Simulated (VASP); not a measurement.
# SmTa3Cl2: single point with PBE

SmTa3Cl2:

```xyz
6
Lattice="4.8676 0.0000 0.0000 -2.4338 4.2155 0.0000 0.0000 0.0000 6.5126" Properties=species:S:1:pos:R:3 pbc="T T T"
Sm    0.0000    0.0000    0.0000
Ta    0.0000    2.8103    3.6206
Ta    2.4338    1.4052    2.8921
Ta    0.0000    0.0000    3.2563
Cl    0.0000    2.8103    6.0726
Cl    2.4338    1.4052    0.4400
```

```yaml
Program: VASP 6.6.1
Task: single point
Functional: PBE
Potentials_or_basis: VASP PAW PBE potentials, release 64 (Sm_3, Ta_pv, Cl), 4f in core
Cutoff: 500 eV
k_mesh: 6 × 6 × 4
Occupations: gaussian, width 0.2 eV
Spin: no spin polarisation
```

```
Pressure               : 0.1 GPa
Largest force          : 0.049 eV/Å
Band gap on the k mesh : zero (bands 29 and 30 overlap by 0.96 eV)
```

Forces in eV/Å, atoms in the order of the input:
```
Sm   0.000  0.000  0.000
Ta   0.000  0.000  0.049
Ta   0.000  0.000 -0.049
Ta   0.000  0.000  0.000
Cl   0.000  0.000  0.003
Cl   0.000  0.000 -0.003
```

Stress tensor (GPa, compression positive):
```
0.08 0.00 0.00
0.00 0.08 0.00
0.00 0.00 0.18
```

Levels at points of the mesh, in eV from the Fermi level:
| k point | band 26 | band 27 | band 28 | band 29 | band 30 | band 31 | band 32 | band 33 |
| --- | --- | --- | --- | --- | --- | --- | --- | --- |
| (0.00, 0.00, 0.00) | -0.89 | -0.89 | -0.36 | 0.14 | 0.14 | 1.21 | 1.21 | 1.66 |
| (0.50, 0.00, 0.00) | -1.61 | -0.75 | -0.73 | -0.61 | -0.56 | 1.68 | 2.04 | 2.21 |
| (0.00, 0.00, 0.50) | -0.91 | -0.91 | 0.41 | 0.41 | 0.53 | 0.53 | 0.61 | 2.01 |
| (0.50, 0.00, 0.50) | -1.04 | -1.03 | -0.66 | -0.60 | 0.56 | 0.70 | 1.71 | 1.80 |

It took 110 s on 1 thread of Intel(R) Xeon(R) 6975P-C (Granite Rapids), on a shared host, peak memory 0.29 GiB.

Caveat: spin-orbit coupling is left out, which moves the levels of the heavy elements; the 4f electrons are frozen in the core, so they carry no moment and show no levels; the run has no spin polarisation. Spin polarisation is off, so any magnetic state and its effect on volume and gap are missing.
